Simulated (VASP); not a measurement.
# TiAl (P1) in VASP: a series of runs

TiAl is run at these levels: r2SCAN; tasks: single point.

Everything below comes from runs of VASP 6.6.1. Logs are shortened: lines on timing, memory, paths and dates and some standing lists are left out, and cuts for length are marked.

## 1. The cell of the first run

The typed cell holds 2 atoms: a = 2.867 Å, b = 2.867 Å, c = 4.678 Å, α = 90.00°, β = 90.00°, γ = 120.00°.

## 2. Single point, r2SCAN (all Ti atoms moved +0.225 Å, as atom 1 along Cartesian [1 1 1])

POSCAR

```
TiAl
1.0
    2.8672622327      0.0000000000      0.0000000000
   -1.4336311163      2.4831219328      0.0000000000
    0.0000000000      0.0000000000      4.6780830000
Ti Al
1 1
Direct
    0.0714632266      0.0523147127      0.0277685989
    0.3333333333      0.6666666667      0.5000000000
```

INCAR.step1

```
SYSTEM = TiAl
PREC     = Accurate       ! precision mode
ENCUT    = 550            ! plane-wave cutoff, eV
ISMEAR   = 0              ! smearing method
SIGMA    = 0.15           ! smearing width, eV
LREAL    = .False.        ! projectors in reciprocal space
LASPH    = .True.         ! aspherical terms in the spheres
NELM     = 120            ! most SCF steps
NBANDS   = 14             ! bands
GGA      = PE             ! functional
ALGO     = Normal         ! electronic algorithm
EDIFF    = 1E-5           ! SCF threshold, eV
LWAVE    = .True.         ! write WAVECAR
LCHARG   = .False.        ! write CHGCAR
GGA_COMPAT= .False.
```

INCAR.step2

```
SYSTEM = TiAl
PREC     = Accurate       ! precision mode
ENCUT    = 550            ! plane-wave cutoff, eV
EDIFF    = 1E-6           ! SCF threshold, eV
ISMEAR   = 0              ! smearing method
SIGMA    = 0.15           ! smearing width, eV
LREAL    = .False.        ! projectors in reciprocal space
LASPH    = .True.         ! aspherical terms in the spheres
NELM     = 120            ! most SCF steps
ALGO     = Normal         ! electronic algorithm
ISIF     = 2              ! what is computed and relaxed
LWAVE    = .False.        ! write WAVECAR
LCHARG   = .True.         ! write CHGCAR
METAGGA  = R2SCAN         ! meta-GGA
LMIXTAU  = .True.       
LELF     = .True.         ! ELF
LVHAR    = .True.       
NBANDS   = 14             ! bands
ISTART   = 1            
GGA_COMPAT= .False.
```

KPOINTS

```
Automatic mesh
0
Gamma
  18 18 10
  0 0 0
```

Potentials or basis: VASP PAW PBE potentials, release 64 (Ti_sv, Al).

The run is started by

```
$ cat potpaw_PBE.64/Ti_sv/POTCAR potpaw_PBE.64/Al/POTCAR > POTCAR
$ cp INCAR.step1 INCAR
$ mpirun -np 1 vasp_std > vasp.out
$ cp INCAR.step2 INCAR
$ mpirun -np 1 vasp_std > vasp.out
```

OUTCAR:

```text
SYSTEM = TiAl
   PREC = Accurate
   ENCUT = 550
   EDIFF = 1E-6
   ISMEAR = 0
   LREAL = .False.
   LASPH = .True.
   NELM = 120
   ISIF = 2
   METAGGA = R2SCAN
   ISTART = 1

 ion  position               nearest neighbor table
   1  0.071  0.052  0.028-   2 2.69   2 2.74   2 2.87   2 2.91   2 2.95   2 3.08
   2  0.333  0.667  0.500-   1 2.69   1 2.74   1 2.87   1 2.91   1 2.95   1 3.08

  LATTYP: Found a hexagonal cell.
 ALAT       =     2.8672622327
 C/A-ratio  =     1.6315504549

  Lattice vectors:

 A1 = (   2.8672622327,   0.0000000000,   0.0000000000)
 A2 = (  -1.4336311163,   2.4831219328,   0.0000000000)
 A3 = (   0.0000000000,   0.0000000000,   4.6780830000)

Analysis of symmetry for initial positions (statically):
=====================================================================
 Subroutine PRICEL returns:
 Original cell was already a primitive cell.

 Routine SETGRP: Setting up the symmetry group for a
 hexagonal supercell.

 Subroutine GETGRP returns: Found  1 space group operations
 (whereof  1 operations were pure point group operations)
 out of a pool of 24 trial point group operations.

The static configuration has the point symmetry C_1 .

Analysis of symmetry for dynamics (positions and initial velocities):
=====================================================================
 Subroutine PRICEL returns:
 Original cell was already a primitive cell.

 Routine SETGRP: Setting up the symmetry group for a
 hexagonal supercell.

 Subroutine GETGRP returns: Found  1 space group operations
 (whereof  1 operations were pure point group operations)
 out of a pool of 24 trial point group operations.

The dynamic configuration has the point symmetry C_1 .

 Subroutine INISYM returns: Found  1 space group operations
 (whereof  1 operations are pure point group operations),
 and found     1 'primitive' translations

----------------------------------------------------------------------------------------

                                     Primitive cell

  volume of cell :      33.3068

  direct lattice vectors                    reciprocal lattice vectors
     2.867262233  0.000000000  0.000000000     0.348764751  0.201359423  0.000000000
    -1.433631116  2.483121933  0.000000000     0.000000000  0.402718846  0.000000000
     0.000000000  0.000000000  4.678083000     0.000000000  0.000000000  0.213762774

  length of vectors
     2.867262233  2.867262233  4.678083000     0.402718846  0.402718846  0.213762774

  position of ions in fractional coordinates (direct lattice)
     0.071463227  0.052314713  0.027768599
     0.333333333  0.666666667  0.500000000

  ion indices of the primitive-cell ions
   primitive index   ion index
                 1           1
                 2           2

----------------------------------------------------------------------------------------

 KPOINTS: Automatic mesh

Automatic generation of k-mesh.
 Grid dimensions read from file:
 generate k-points for:   18   18   10

 Generating k-lattice:

  Cartesian coordinates                     Fractional coordinates (reciprocal lattice)
     0.019375820  0.011186635  0.000000000     0.055555556  0.000000000  0.000000000
     0.000000000  0.022373269  0.000000000     0.000000000  0.055555556  0.000000000
     0.000000000  0.000000000  0.021376277     0.000000000  0.000000000  0.100000000

  Length of vectors
     0.022373269  0.022373269  0.021376277

  Shift w.r.t. Gamma in fractional coordinates (k-lattice)
     0.000000000  0.000000000  0.000000000

 Subroutine IBZKPT returns following result:
 ===========================================

 Found   1624 irreducible k-points:

 Following reciprocal coordinates:
            Coordinates               Weight
  0.000000  0.000000  0.000000      1.000000
  0.055556 -0.000000  0.000000      2.000000
  0.000000  0.055556  0.000000      2.000000
 -0.055556  0.055556  0.000000      2.000000
  0.111111 -0.000000  0.000000      2.000000
  0.000000  0.111111  0.000000      2.000000
[... 16 lines left out ...]
  0.444444 -0.000000  0.000000      2.000000
  0.000000  0.444444  0.000000      2.000000
 [... further k-points ...]
   k-points           NKPTS =   1624   k-points in BZ     NKDIM =   1624   number of bands    NBANDS=     14
   number of dos      NEDOS =    301   number of ions     NIONS =      2
   total plane-waves  NPLWV =  20736
   dimension x,y,z NGX =    24 NGY =   24 NGZ =   36
   dimension x,y,z NGXF=    48 NGYF=   48 NGZF=   72
   ions per type =               1   1
   NGX,Y,Z   is equivalent  to a cutoff of  13.92, 13.92, 12.79 a.u.
   NGXF,Y,Z  is equivalent  to a cutoff of  27.83, 27.83, 25.59 a.u.
 SYSTEM =  TiAl
   PREC   = accura    normal or accurate (medium, high low for compatibility)
   ISTART =      1    job   : 0-new  1-cont  2-samecut
   ICHARG =      0    charge: 1-file 2-atom 10-const
   ISPIN  =      1    spin polarized calculation?
   LNONCOLLINEAR =      F non collinear calculations
   LSORBIT =      F    spin-orbit coupling
   LASPH  =      T    aspherical Exc in radial PAW
   ENCUT  =  550.0 eV  40.42 Ry    6.36 a.u.   5.48  5.48  8.95*2*pi/ulx,y,z
   NELM   =    120;   NELMIN=  2; NELMDL=  0     # of ELM steps
   EDIFF  = 0.1E-05   stopping-criterion for ELM
   LREAL  =      F    real-space projection
   EDIFFG = 0.1E-04   stopping-criterion for IOM
   NSW    =      0    number of steps for IOM
   IBRION =     -1    ionic relax: 0-MD 1-quasi-New 2-CG
   NFREE  =      0    steps in history (QN), initial steepest desc. (CG)
   ISIF   =      2    stress and relaxation
   ISYM   =      2    0-nonsym 1-usesym 2-fastsym
   POTIM  = 0.5000    time-step for ionic-motion
   TEBEG  =    0.0;   TEEND  =   0.0 temperature during run
   PSTRESS=    0.0 pullay stress
   NELECT =      15.0000    total number of electrons
   NUPDOWN=      -1.0000    fix difference up-down
   EMIN   =  10.00;   EMAX   =-10.00  energy-range for DOS
   EFERMI =   0.00;   METHOD = LEGACY
   ISMEAR =     0;   SIGMA  =   0.15  broadening in eV -4-tet -1-fermi 0-gaus
   EFERMI_NEDOS =   21; number of points for ismear=-14 and -15
   IALGO  =     38    algorithm
   IMIX   =      4    mixing-type and parameters
     AMIX     =   0.40;   BMIX     =  1.00
     AMIX_MAG =   1.60;   BMIX_MAG =  1.00
  volume/ion in A,a.u.               =      16.65       112.38
  Fermi-wavevector in a.u.,A,eV,Ry     =   1.254857  2.371335 21.424622  1.574665
  Thomas-Fermi vector in A             =   2.388641
   LORBIT       =      0    0 simple, 1 ext, 2 COOP (PROOUT), +10 PAW based schemes
   METAGGA = R2SCAN    functional components
   LHFCALC =     F    Hartree Fock is set to
   AEXX    =    0.0000 exact exchange contribution
   IVDW    =     0    specifies the selected vdW correction
   LEPSILON=     F    determine dielectric tensor
   LRPA    =     F    only Hartree local field effects (RPA)
 non-spin polarized calculation
 Gauss-broadening in eV      SIGMA  =   0.15
  energy-cutoff  :      550.00
  volume of cell :       33.31
 maximum number of plane-waves:      1008
 NGX is ok and might be reduce to    24

 number of electron      15.0000000 magnetization

 Free energy of the ion-electron system (eV)
  ---------------------------------------------------
  ext. energy  EPLUGINS =         0.00000000
  ---------------------------------------------------
  free energy    TOTEN  =       -20.15138293 eV

  energy without entropy =      -20.12566998  energy(sigma->0) =      -20.13852645

 E-fermi :   7.8321     XC(G=0): -11.7395

 val. band max:        7.8316257375   @ k =   0.3889  -0.1667  -0.2000
 cond. band min:       7.8333129578   @ k =  -0.3333   0.0000   0.1000
 fundamental gap:      0.0016872203
 Fermi energy:         7.8320951582

 k-point     1 :       0.0000    0.0000    0.0000
  band No.  band energies     occupation
      1     -51.0128      2.00000
      2     -26.2902      2.00000
      3     -25.8659      2.00000
      4     -25.8557      2.00000
      5      -1.6160      2.00000
      6       5.3474      2.00000
      7       5.8236      2.00000
      8       9.2459      0.00000
      9       9.2723      0.00000
     10      10.8318      0.00000
     11      10.9482      0.00000
     12      12.0311      0.00000
     13      21.5140      0.00000
     14      21.5844      0.00000

 k-point     2 :       0.0556   -0.0000    0.0000
  band No.  band energies     occupation
      1     -51.0098      2.00000
      2     -26.2872      2.00000
      3     -25.8845      2.00000
      4     -25.8600      2.00000
      5      -1.5349      2.00000
      6       5.4287      2.00000
      7       5.8480      2.00000
      8       9.1643      0.00000
      9       9.3370      0.00000
     10      10.8097      0.00000
     11      10.9552      0.00000
     12      12.0478      0.00000
     13      20.1994      0.00000
     14      20.7403      0.00000

 k-point     3 :       0.0000    0.0556    0.0000
  band No.  band energies     occupation
      1     -51.0098      2.00000
      2     -26.2872      2.00000
      3     -25.8774      2.00000
      4     -25.8672      2.00000
      5      -1.5347      2.00000
      6       5.4279      2.00000
      7       5.8432      2.00000
      8       9.1850      0.00000
      9       9.3167      0.00000
     10      10.8384      0.00000
     11      10.9340      0.00000
     12      12.0520      0.00000
     13      20.1456      0.00000
     14      20.7771      0.00000

 k-point     4 :      -0.0556    0.0556    0.0000
  band No.  band energies     occupation
      1     -51.0098      2.00000
      2     -26.2872      2.00000
      3     -25.8801      2.00000
      4     -25.8645      2.00000
      5      -1.5347      2.00000
      6       5.4281      2.00000
      7       5.8443      2.00000
      8       9.1808      0.00000
      9       9.3207      0.00000
     10      10.8286      0.00000
     11      10.9423      0.00000
     12      12.0510      0.00000
     13      20.1543      0.00000
     14      20.7745      0.00000

 k-point     5 :       0.1111   -0.0000    0.0000
  band No.  band energies     occupation
      1     -51.0012      2.00000
      2     -26.2787      2.00000
      3     -25.9382      2.00000
      4     -25.8721      2.00000
      5      -1.2929      2.00000
      6       5.6478      2.00000
      7       5.9337      2.00000
      8       8.9401      0.00000
      9       9.5276      0.00000
     10      10.7466      0.00000
     11      10.9791      0.00000
[... 276 lines left out ...]
 k-point    22 :      -0.3889    0.3889    0.0000
  band No.  band energies     occupation
      1     -50.9240      2.00000
      2     -26.3959      2.00000
      3     -26.2024      2.00000
      4     -25.9839      2.00000
      5       2.1240      2.00000
      6       6.1308      2.00000
      7       6.5060      2.00000
      8       7.2249      2.00000
      9      10.2771      0.00000
     10      11.5992      0.00000
     11      11.7204      0.00000
     12      11.9791      0.00000
     13      13.0755      0.00000
     14      16.6823      0.00000

 k-point    23 :       0.4444   -0.0000    0.0000
  band No.  band energies     occupation
      1     -50.9154      2.00000
      2     -26.4506      2.00000
      3     -26.1946      2.00000
      4     -25.9893      2.00000
      5       3.1381      2.00000
      6       5.4875      2.00000
      7       6.4720      2.00000
      8       6.9428      2.00000
      9      10.1572      0.00000
     10      11.8140      0.00000
     11      11.9180      0.00000
     12      12.0526      0.00000
     13      13.2944      0.00000
     14      16.3082      0.00000

 k-point    24 :       0.0000    0.4444    0.0000
  band No.  band energies     occupation
      1     -50.9151      2.00000
      2     -26.4454      2.00000
      3     -26.1934      2.00000
      4     -25.9982      2.00000
      5       3.1455      2.00000
      6       5.5541      2.00000
      7       6.2815      2.00000
      8       6.8797      2.00000
      9      10.2380      0.00000
     10      11.9163      0.00000
     11      11.9823      0.00000
     12      12.2204      0.00000
     13      13.2849      0.00000
     14      16.3731      0.00000

 [... further k-points ...]
[... 5 lines left out ...]
  --------------------------------------------------------------------------------------
  -------------------------------------------------------------------------------------
  Total       -0.4293320      0.4845664      0.0182032     -0.4923746      0.1466193      0.0947000
  in kB      -20.6523983     23.3093688      0.8756391    -23.6849689      7.0529097      4.5554078
  external PRESSURE =       1.1775365 kB  Pullay stress =       0.0000000 kB

 VOLUME and BASIS-vectors are now :
 -----------------------------------------------------------------------------
  energy-cutoff  :      550.00
  volume of cell :       33.31
      direct lattice vectors                 reciprocal lattice vectors
     2.867262233  0.000000000  0.000000000     0.348764751  0.201359423  0.000000000
    -1.433631116  2.483121933  0.000000000     0.000000000  0.402718846  0.000000000
     0.000000000  0.000000000  4.678083000     0.000000000  0.000000000  0.213762774

 POSITION                                       TOTAL-FORCE (eV/Angst)
 -----------------------------------------------------------------------------------
      0.12990      0.12990      0.12990        -0.188840     -0.282721     -0.995524
     -0.00000      1.65541      2.33904         0.188840      0.282721      0.995524
 -----------------------------------------------------------------------------------
    total drift:                                0.000010     -0.000199     -0.000121

  FREE ENERGIE OF THE ION-ELECTRON SYSTEM (eV)
  ---------------------------------------------------
  free  energy   TOTEN  =       -20.1513829314 eV

  energy  without entropy=      -20.1256699775  energy(sigma->0) =      -20.13852645
```

Wall time 1.7 h (1 thread of Oxide Virtual Turin-like, shared host); peak memory 0.86 GiB.

Results:

- Free energy: -20.1514 eV
- Pressure: 0.1 GPa
- Largest force: 1.052 eV/Å
- Band gap on the k mesh: zero (an odd number of electrons rules out a gap without spin polarisation)

Forces on the atoms (eV/Å):
```
Ti  -0.189 -0.283 -0.996
Al   0.189  0.283  0.996
```

Levels at points of the mesh, in eV from the Fermi level:
| k point | band 4 | band 5 | band 6 | band 7 | band 8 | band 9 | band 10 | band 11 | band 12 | band 13 |
| --- | --- | --- | --- | --- | --- | --- | --- | --- | --- | --- |
| (0.00, 0.00, 0.00) | -33.69 | -9.45 | -2.48 | -2.01 | 1.41 | 1.44 | 3.00 | 3.12 | 4.20 | 13.68 |
| (0.50, 0.00, 0.00) | -33.83 | -3.90 | -3.11 | -1.34 | -0.99 | 2.31 | 4.06 | 4.20 | 4.36 | 5.53 |
| (0.00, 0.50, 0.00) | -33.83 | -3.93 | -3.01 | -1.56 | -1.03 | 2.39 | 4.20 | 4.24 | 4.50 | 5.58 |
| (0.50, 0.50, 0.00) | -33.83 | -3.92 | -3.03 | -1.51 | -1.02 | 2.37 | 4.20 | 4.27 | 4.40 | 5.56 |
| (0.00, 0.00, 0.50) | -33.69 | -8.52 | -5.61 | -0.44 | 1.43 | 1.46 | 2.93 | 3.03 | 7.10 | 11.54 |
| (0.50, 0.00, 0.50) | -33.83 | -3.84 | -2.51 | -1.93 | 0.56 | 1.08 | 2.10 | 3.14 | 4.20 | 6.76 |
| (0.00, 0.50, 0.50) | -33.83 | -3.81 | -2.69 | -1.79 | 0.33 | 1.06 | 2.18 | 3.32 | 4.20 | 6.90 |
| (0.50, 0.50, 0.50) | -33.83 | -3.82 | -2.65 | -1.82 | 0.39 | 1.06 | 2.16 | 3.29 | 4.20 | 6.87 |

Caveat: the cell differs from its parent crystal (all Ti atoms moved +0.225 Å, as atom 1 along Cartesian [1 1 1]); the PAW data sets were made with another functional, which shifts forces and pressure a little.

## 3. Single point, r2SCAN (all Ti atoms moved -0.225 Å, as atom 1 along Cartesian [1 1 1])

Edit POSCAR of step 2 so:

```diff
@@ -8,3 +8,3 @@
 Direct
-    0.0714632266      0.0523147127      0.0277685989
+   -0.0714632266     -0.0523147127     -0.0277685989
     0.3333333333      0.6666666667      0.5000000000
```

INCAR.step1

```
PREC = Accurate
ENCUT = 550
ISMEAR = 0
SIGMA = 0.15
LREAL = F
LASPH = T
NELM = 120
NBANDS = 14
GGA = PE
ALGO = Normal
EDIFF = 1E-5
LWAVE = T
LCHARG = F
GGA_COMPAT = F
```

INCAR.step2

```
PREC = Accurate
ENCUT = 550
EDIFF = 1E-6
ISMEAR = 0
SIGMA = 0.15
LREAL = F
LASPH = T
NELM = 120
ALGO = Normal
ISIF = 2
LWAVE = F
LCHARG = F
METAGGA = R2SCAN
LMIXTAU = T
NBANDS = 14
ISTART = 1
GGA_COMPAT = F
```

KPOINTS

```
Automatic mesh
0
Gamma
  18 18 10
```

Potentials or basis: VASP PAW PBE potentials, release 64 (Ti_sv, Al).

The run is started by

```
$ cat potpaw_PBE.64/Ti_sv/POTCAR potpaw_PBE.64/Al/POTCAR > POTCAR
$ cp INCAR.step1 INCAR
$ mpirun -np 1 vasp_std > vasp.out
$ cp INCAR.step2 INCAR
$ mpirun -np 1 vasp_std > vasp.out
```

It took 63 min on 1 thread of Oxide Virtual Turin-like, shared host; peak memory 0.85 GiB.

The run converged. Its results:

- Free energy: -20.1433 eV
- Pressure: 0.2 GPa
- Largest force: 1.107 eV/Å
- Band gap on the k mesh: zero (an odd number of electrons rules out a gap without spin polarisation)

Forces on the atoms (eV/Å):
```
Ti   0.376  0.282  1.002
Al  -0.376 -0.282 -1.002
```

Stress tensor (GPa, compression positive):
```
 2.30  2.03  0.95
 2.03 -2.10  0.70
 0.95  0.70  0.32
```

Levels at points of the mesh, in eV from the Fermi level:
| k point | band 5 | band 6 | band 7 | band 8 | band 9 | band 10 | band 11 | band 12 |
| --- | --- | --- | --- | --- | --- | --- | --- | --- |
| (0.00, 0.00, 0.00) | -9.45 | -2.48 | -2.01 | 1.42 | 1.44 | 3.01 | 3.11 | 4.20 |
| (0.50, 0.00, 0.00) | -3.93 | -2.99 | -1.58 | -1.04 | 2.39 | 4.20 | 4.23 | 4.54 |
| (0.00, 0.50, 0.00) | -3.91 | -3.09 | -1.38 | -1.00 | 2.32 | 4.14 | 4.20 | 4.34 |
| (0.50, 0.50, 0.00) | -3.91 | -3.06 | -1.45 | -1.01 | 2.34 | 4.20 | 4.27 | 4.30 |
| (0.00, 0.00, 0.50) | -8.52 | -5.61 | -0.44 | 1.43 | 1.46 | 2.93 | 3.03 | 7.10 |
| (0.50, 0.00, 0.50) | -3.81 | -2.71 | -1.77 | 0.30 | 1.06 | 2.19 | 3.33 | 4.20 |
| (0.00, 0.50, 0.50) | -3.83 | -2.54 | -1.91 | 0.52 | 1.07 | 2.12 | 3.18 | 4.20 |
| (0.50, 0.50, 0.50) | -3.83 | -2.59 | -1.87 | 0.45 | 1.06 | 2.14 | 3.24 | 4.20 |

Caveat: the cell differs from its parent crystal (all Ti atoms moved -0.225 Å, as atom 1 along Cartesian [1 1 1]); the PAW data sets were made with another functional, which shifts forces and pressure a little.
